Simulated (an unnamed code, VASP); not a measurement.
**As: VASP beside the unnamed code**

INCAR

```
PREC     = Accurate       # precision mode
ENCUT    = 600            # plane-wave cutoff, eV
EDIFF    = 1E-6           # SCF threshold, eV
ISMEAR   = -1             # smearing method
SIGMA    = 0.05           # smearing width, eV
LREAL    = False          # projectors in reciprocal space
LASPH    = True           # aspherical terms in the spheres
NELM     = 100            # most SCF steps
ALGO     = Normal         # electronic algorithm
ISIF     = 3              # what is computed and relaxed
LWAVE    = False          # write WAVECAR
LCHARG   = False          # write CHGCAR
GGA      = RP             # functional
IVDW     = 12             # dispersion correction
IBRION   = 2              # ionic algorithm
NSW      = 60             # ionic steps
EDIFFG   = -0.01          # ionic threshold
```

The input KPOINTS:

```
Automatic mesh
0
Gamma
  9 9 9
```

File POSCAR:

```
As
1.0
    1.8807968987      1.0858785957      3.5140619945
   -1.8807968987      1.0858785957      3.5140619945
    0.0000000000     -2.1717571915      3.5140619945
As
2
Direct
    0.2260000000      0.2260000000      0.2260000000
    0.7740000000      0.7740000000      0.7740000000
```

The input input.yaml:

```yaml
crystal:
  lattice:
    - [1.8807968987, 1.0858785957, 3.5140619945]
    - [-1.8807968987, 1.0858785957, 3.5140619945]
    - [0.0, -2.1717571915, 3.5140619945]
  atoms:
    - { symbol: As, position: [0.226, 0.226, 0.226] }
    - { symbol: As, position: [0.774, 0.774, 0.774] }
hamiltonian:
  xc: rpbe
  pseudopotentials: { kind: paw }
  dispersion: d3bj
kpoints:
  mp_grid: { grid: [9, 9, 9] }
scf:
  occupations: { method: fermi_dirac, width: 0.05 }
output:
  forces: true
  stress: true
  eigenvalues: true
  write_density: true
  write_potential: true
  elf: true
  volumetric_format: npy
relax:
  f_tol: 0.01
  max_steps: 40
  cell: { stress_tol: 0.05 }
```

Alike in both runs: task relaxation of cell and atoms; functional RPBE; dispersion D3(BJ); k mesh 9 × 9 × 9; occupations fermi-dirac, width 0.05 eV; no spin polarisation.

|  | VASP | unnamed code |
| --- | --- | --- |
| version | VASP 6.6.1 | unnamed code |
| potentials or method | VASP PAW PBE potentials, release 64 (As) | unnamed-code PAW |
| plane-wave cutoff (eV) | 600 | 420 |
| valence electrons in the cell | 10 | 30 |

VASP gave:

* gap on the k mesh at the Fermi level, each at its own relaxed structure (eV): none
* relaxed volume (Å³/atom): 16.67
* relaxed cell length with the largest relative difference (Å): 3.630

Estimate the unnamed code's values.

gap on the k mesh at the Fermi level, each at its own relaxed structure (eV): none; relaxed volume (Å³/atom): 16.62; relaxed cell length with the largest relative difference (Å): 3.627.

VASP's potentials were made for PBE, not for RPBE. A gap of «none» marks a metal or a gap that the smearing closes. VASP's potentials hold 10 valence electrons a cell and the unnamed code's 30, so a difference there can come from the potentials and not from the codes.

Noted on VASP's run: the volume moved by over 15 %. Noted on the unnamed code's run: the volume moved by over 15 %; the plane-wave basis is chosen anew once the cell has moved, so the energies of steps on either side of that aren't comparable.

Run times:

|  | VASP | unnamed code |
| --- | --- | --- |
| wall time | not given | 13 s |
| run on | 1 core | 2 threads |
| processor | Intel Xeon Platinum 8488C (Sapphire Rapids) | Arm Neoverse V2 |
| launch command | `mpirun -np 1 vasp_std > vasp.out` | `dft run input.yaml --threads 2 --pin off --max-ram 5632MiB --backend cpu --events-out ev --progress --plain --runs-dir out` |

Each time is that of a single run on a host shared with other jobs, which can slow it. The unnamed code's time covers its whole relaxation, of 8 steps. The unnamed code was a development build.
